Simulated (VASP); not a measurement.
# W in VASP: single point with PBEsol

Aim: the single point of W with PBEsol.

Everything below comes from runs of VASP 6.6.1. Logs are shortened: lines on timing, memory, paths and dates and some standing lists are left out, and cuts for length are marked.

## (1) The cell of the first run

The cell holds a slab with vacuum, 4 atoms: a = 2.732 Å, b = 2.732 Å, c = 14.922 Å, α = 90.00°, β = 90.00°, γ = 109.47°.

## (2) Single point, PBEsol (the distance across one plane changed)

INCAR reads:

```
  PREC = Accurate
  ENCUT = 520
  EDIFF = 1E-6
  ISMEAR = 0
  SIGMA = 0.15
  LREAL = False
  LASPH = True
  NELM = 80
  ALGO = Fast
  ISIF = 2
  LWAVE = False
  LCHARG = True
  GGA = PS
  LVHAR = True
  NBANDS = 36
  KPAR = 4
```

KPOINTS reads:

```
regular mesh
0
Gamma
  23 23 7
```

POSCAR reads:

```
W
1.0
   -1.5771801388      1.5771801388     -1.5771801388
   -1.5771801388     -1.5771801388      1.5771801388
    0.0000000000     10.5513612421     10.5513612421
W
4
Direct
    0.0000000000      0.0000000000      0.5231676140
    0.5000000000      0.5000000000      0.0747382306
    0.0000000000      0.0000000000      0.2242146917
    0.5000000000      0.5000000000      0.3736911529
```

Potentials or basis: VASP PAW PBE potentials, release 64 (W_sv).

Run with:

```
cat potpaw_PBE.64/W_sv/POTCAR > POTCAR
mpirun -np 4 vasp_std > vasp.out
```

OUTCAR:

```text
PREC = Accurate
   ENCUT = 520
   EDIFF = 1E-6
   ISMEAR = 0
   LREAL = False
   LASPH = True
   NELM = 80
   ISIF = 2
   GGA = PS

 ion  position               nearest neighbor table
   1  0.000  0.000  0.523-   4 2.73   4 2.73   4 3.15   4 3.15
   2  0.500  0.500  0.075-   3 2.73   3 2.73   3 3.15   3 3.15
   3  0.000  0.000  0.224-   2 2.73   2 2.73   4 2.73   4 2.73   2 3.15   2 3.15   4 3.15   4 3.15

   4  0.500  0.500  0.374-   1 2.73   1 2.73   3 2.73   3 2.73   1 3.15   1 3.15   3 3.15   3 3.15

  LATTYP: Found a base centered orthorhombic cell.
 ALAT       =     3.1543602776
 B/A-ratio  =     1.4142135624
 C/A-ratio  =     4.7305560738

  Lattice vectors:

 A1 = (  -1.5771801388,   1.5771801388,  -1.5771801388)
 A2 = (  -1.5771801388,  -1.5771801388,   1.5771801388)
 A3 = (   0.0000000000,  10.5513612421,  10.5513612421)

Analysis of symmetry for initial positions (statically):
=====================================================================
 Subroutine PRICEL returns:
 Original cell was already a primitive cell.

 Routine SETGRP: Setting up the symmetry group for a
 base centered orthorhombic supercell.

 Subroutine GETGRP returns: Found  8 space group operations
 (whereof  4 operations were pure point group operations)
 out of a pool of  8 trial point group operations.

The static configuration has the point symmetry C_2v.
 The point group associated with its full space group is D_2h.

Analysis of symmetry for dynamics (positions and initial velocities):
=====================================================================
 Subroutine PRICEL returns:
 Original cell was already a primitive cell.

 Routine SETGRP: Setting up the symmetry group for a
 base centered orthorhombic supercell.

 Subroutine GETGRP returns: Found  8 space group operations
 (whereof  4 operations were pure point group operations)
 out of a pool of  8 trial point group operations.

The dynamic configuration has the point symmetry C_2v.
 The point group associated with its full space group is D_2h.

 Subroutine INISYM returns: Found  8 space group operations
 (whereof  4 operations are pure point group operations),
 and found     1 'primitive' translations

----------------------------------------------------------------------------------------

                                     Primitive cell

  volume of cell :     104.9859

  direct lattice vectors                    reciprocal lattice vectors
    -1.577180139  1.577180139 -1.577180139    -0.317021492  0.158510746 -0.158510746
    -1.577180139 -1.577180139  1.577180139    -0.317021492 -0.158510746  0.158510746
     0.000000000 10.551361242 10.551361242     0.000000000  0.047387251  0.047387251

  length of vectors
     2.731756133  2.731756133 14.921878170     0.388270446  0.388270446  0.067015693

  position of ions in fractional coordinates (direct lattice)
     0.000000000  0.000000000  0.523167614
     0.500000000  0.500000000  0.074738231
     0.000000000  0.000000000  0.224214692
     0.500000000  0.500000000  0.373691153

  ion indices of the primitive-cell ions
   primitive index   ion index
                 1           1
                 2           2
                 3           3
                 4           4

----------------------------------------------------------------------------------------

 KPOINTS: regular mesh

Automatic generation of k-mesh.
 Grid dimensions read from file:
 generate k-points for:   23   23    7

 Generating k-lattice:

  Cartesian coordinates                     Fractional coordinates (reciprocal lattice)
    -0.013783543  0.006891772 -0.006891772     0.043478261  0.000000000  0.000000000
    -0.013783543 -0.006891772  0.006891772     0.000000000  0.043478261  0.000000000
     0.000000000  0.006769607  0.006769607     0.000000000  0.000000000  0.142857143

  Length of vectors
     0.016881324  0.016881324  0.009573670

  Shift w.r.t. Gamma in fractional coordinates (k-lattice)
     0.000000000  0.000000000  0.000000000

 Subroutine IBZKPT returns following result:
 ===========================================

 Found    576 irreducible k-points:

 Following reciprocal coordinates:
            Coordinates               Weight
  0.000000  0.000000  0.000000      1.000000
  0.043478  0.000000  0.000000      4.000000
  0.086957  0.000000  0.000000      4.000000
  0.130435  0.000000  0.000000      4.000000
  0.173913  0.000000  0.000000      4.000000
  0.217391  0.000000  0.000000      4.000000
[... 16 lines left out ...]
  0.478261  0.043478  0.000000      4.000000
 -0.478261  0.043478  0.000000      4.000000
 [... further k-points ...]
   k-points           NKPTS =    576   k-points in BZ     NKDIM =    576   number of bands    NBANDS=     36
   number of dos      NEDOS =    301   number of ions     NIONS =      4
   total plane-waves  NPLWV =  44800
   dimension x,y,z NGX =    20 NGY =   20 NGZ =  112
   dimension x,y,z NGXF=    40 NGYF=   40 NGZF=  224
   ions per type =               4
   NGX,Y,Z   is equivalent  to a cutoff of  12.17, 12.17, 12.48 a.u.
   NGXF,Y,Z  is equivalent  to a cutoff of  24.34, 24.34, 24.96 a.u.
 SYSTEM =  unknown system
   PREC   = accura    normal or accurate (medium, high low for compatibility)
   ISTART =      0    job   : 0-new  1-cont  2-samecut
   ICHARG =      2    charge: 1-file 2-atom 10-const
   ISPIN  =      1    spin polarized calculation?
   LNONCOLLINEAR =      F non collinear calculations
   LSORBIT =      F    spin-orbit coupling
   LASPH  =      T    aspherical Exc in radial PAW
   ENCUT  =  520.0 eV  38.22 Ry    6.18 a.u.   5.08  5.08 27.74*2*pi/ulx,y,z
   NELM   =     80;   NELMIN=  2; NELMDL= -5     # of ELM steps
   EDIFF  = 0.1E-05   stopping-criterion for ELM
   LREAL  =      F    real-space projection
   EDIFFG = 0.1E-04   stopping-criterion for IOM
   NSW    =      0    number of steps for IOM
   IBRION =     -1    ionic relax: 0-MD 1-quasi-New 2-CG
   NFREE  =      0    steps in history (QN), initial steepest desc. (CG)
   ISIF   =      2    stress and relaxation
   ISYM   =      2    0-nonsym 1-usesym 2-fastsym
   POTIM  = 0.5000    time-step for ionic-motion
   TEBEG  =    0.0;   TEEND  =   0.0 temperature during run
   PSTRESS=    0.0 pullay stress
   NELECT =      56.0000    total number of electrons
   NUPDOWN=      -1.0000    fix difference up-down
   EMIN   =  10.00;   EMAX   =-10.00  energy-range for DOS
   EFERMI =   0.00;   METHOD = LEGACY
   ISMEAR =     0;   SIGMA  =   0.15  broadening in eV -4-tet -1-fermi 0-gaus
   EFERMI_NEDOS =   21; number of points for ismear=-14 and -15
   IALGO  =     68    algorithm
   IMIX   =      4    mixing-type and parameters
     AMIX     =   0.40;   BMIX     =  1.00
     AMIX_MAG =   1.60;   BMIX_MAG =  1.00
  volume/ion in A,a.u.               =      26.25       177.12
  Fermi-wavevector in a.u.,A,eV,Ry     =   1.327681  2.508954 23.983499  1.762737
  Thomas-Fermi vector in A             =   2.456975
   LORBIT       =      0    0 simple, 1 ext, 2 COOP (PROOUT), +10 PAW based schemes
   GGA     = PS    functional components
   LHFCALC =     F    Hartree Fock is set to
   AEXX    =    0.0000 exact exchange contribution
   IVDW    =     0    specifies the selected vdW correction
   LEPSILON=     F    determine dielectric tensor
   LRPA    =     F    only Hartree local field effects (RPA)
 non-spin polarized calculation
 RMM-DIIS sequential band-by-band and
 Gauss-broadening in eV      SIGMA  =   0.15
  energy-cutoff  :      520.00
  volume of cell :      104.99
 maximum number of plane-waves:      2863
   NGX = 11   NGY = 11   NGZ = 55

 number of electron      56.0000014 magnetization

 Free energy of the ion-electron system (eV)
  ---------------------------------------------------
  ext. energy  EPLUGINS =         0.00000000
  ---------------------------------------------------
  free energy    TOTEN  =       -52.05585479 eV

  energy without entropy =      -52.02495010  energy(sigma->0) =      -52.04040245

 E-fermi :   4.9499     XC(G=0):  -9.5425

 val. band max:        4.9479294735   @ k =   0.3913  -0.0000   0.4286
 cond. band min:       4.9517542338   @ k =  -0.0870   0.0435   0.1429
 fundamental gap:      0.0038247603
 Fermi energy:         4.9499074945

 k-point     1 :       0.0000    0.0000    0.0000
  band No.  band energies     occupation
      1     -69.2264      2.00000
      2     -69.1601      2.00000
      3     -69.0457      2.00000
      4     -69.0412      2.00000
      5     -33.9722      2.00000
      6     -33.6409      2.00000
[... 28 lines left out ...]
     35       7.2636      0.00000
     36       7.3278      0.00000

 k-point     2 :       0.0435    0.0000    0.0000
  band No.  band energies     occupation
      1     -69.2246      2.00000
      2     -69.1589      2.00000
      3     -69.0445      2.00000
      4     -69.0401      2.00000
      5     -33.9662      2.00000
      6     -33.6410      2.00000
[... 28 lines left out ...]
     35       7.2489      0.00000
     36       7.2921      0.00000

 k-point     3 :       0.0870    0.0000    0.0000
  band No.  band energies     occupation
      1     -69.2195      2.00000
      2     -69.1554      2.00000
      3     -69.0411      2.00000
      4     -69.0370      2.00000
      5     -33.9484      2.00000
      6     -33.6424      2.00000
[... 28 lines left out ...]
     35       7.1891      0.00000
     36       7.2768      0.00000
[... 742 lines left out ...]
 k-point    23 :       0.4783    0.0435    0.0000
  band No.  band energies     occupation
      1     -69.1135      2.00000
      2     -69.1113      2.00000
      3     -68.9829      2.00000
      4     -68.9829      2.00000
      5     -34.0417      2.00000
      6     -34.0405      2.00000
[... 28 lines left out ...]
     35       8.2952      0.00000
     36       8.5268      0.00000

 k-point    24 :      -0.4783    0.0435    0.0000
  band No.  band energies     occupation
      1     -69.1189      2.00000
      2     -69.1071      2.00000
      3     -68.9830      2.00000
      4     -68.9829      2.00000
      5     -34.0427      2.00000
      6     -34.0277      2.00000
[... 28 lines left out ...]
     35       8.3146      0.00000
     36       8.6100      0.00000

 [... further k-points ...]

------------------------ aborting loop because EDIFF is reached ----------------------------------------

  FORCE on cell =-STRESS in cart. coord.  units (eV):
  Direction    XX          YY          ZZ          XY          YZ          ZX
  --------------------------------------------------------------------------------------
  -------------------------------------------------------------------------------------
  Total       -6.2253940     -3.7724128     -3.7724128      0.0000000      0.7844052      0.0000000
  in kB      -95.0049740    -57.5703286    -57.5703286      0.0000000     11.9707111      0.0000000
  external PRESSURE =     -70.0485437 kB  Pullay stress =       0.0000000 kB

 VOLUME and BASIS-vectors are now :
 -----------------------------------------------------------------------------
  energy-cutoff  :      520.00
  volume of cell :      104.99
      direct lattice vectors                 reciprocal lattice vectors
    -1.577180139  1.577180139 -1.577180139    -0.317021492  0.158510746 -0.158510746
    -1.577180139 -1.577180139  1.577180139    -0.317021492 -0.158510746  0.158510746
     0.000000000 10.551361242 10.551361242     0.000000000  0.047387251  0.047387251

 POSITION                                       TOTAL-FORCE (eV/Angst)
 -----------------------------------------------------------------------------------
      0.00000      5.52013      5.52013         0.000000     -0.470593     -0.470593
     -1.57718      0.78859      0.78859        -0.000000      0.470593      0.470593
      0.00000      2.36577      2.36577         0.000000     -0.482534     -0.482534
     -1.57718      3.94295      3.94295         0.000000      0.482534      0.482534
 -----------------------------------------------------------------------------------
    total drift:                                0.000000     -0.000010     -0.000010

  FREE ENERGIE OF THE ION-ELECTRON SYSTEM (eV)
  ---------------------------------------------------
  free  energy   TOTEN  =       -52.0558547894 eV

  energy  without entropy=      -52.0249501027  energy(sigma->0) =      -52.04040245
```

It took 18 min on 4 MPI ranks of Oxide Virtual Turin-like, shared host; peak memory 1.4 GiB.

What came out:

```
Free energy            : -52.0559 eV
Largest force          : 0.682 eV/Å
Band gap on the k mesh : zero (bands 28 and 29 overlap by 2.06 eV)
```

Forces in eV/Å, atoms in the order of the input:
```
W    0.000 -0.471 -0.471
W    0.000  0.471  0.471
W    0.000 -0.483 -0.483
W    0.000  0.483  0.483
```

Levels at points of the mesh, in eV from the Fermi level:
| k point | band 24 | band 25 | band 26 | band 27 | band 28 | band 29 | band 30 | band 31 | band 32 | band 33 |
| --- | --- | --- | --- | --- | --- | --- | --- | --- | --- | --- |
| (0.00, 0.00, 0.00) | -1.63 | -1.53 | -1.43 | -1.28 | -0.71 | -0.38 | 0.53 | 0.91 | 1.73 | 1.79 |

Caveat: the cell differs from its parent crystal (the distance across one plane changed); there is no dipole correction, which matters where the two faces differ; the PAW data sets were made with another functional, which shifts forces and pressure a little; spin-orbit coupling is left out, which moves the levels of the heavy elements.
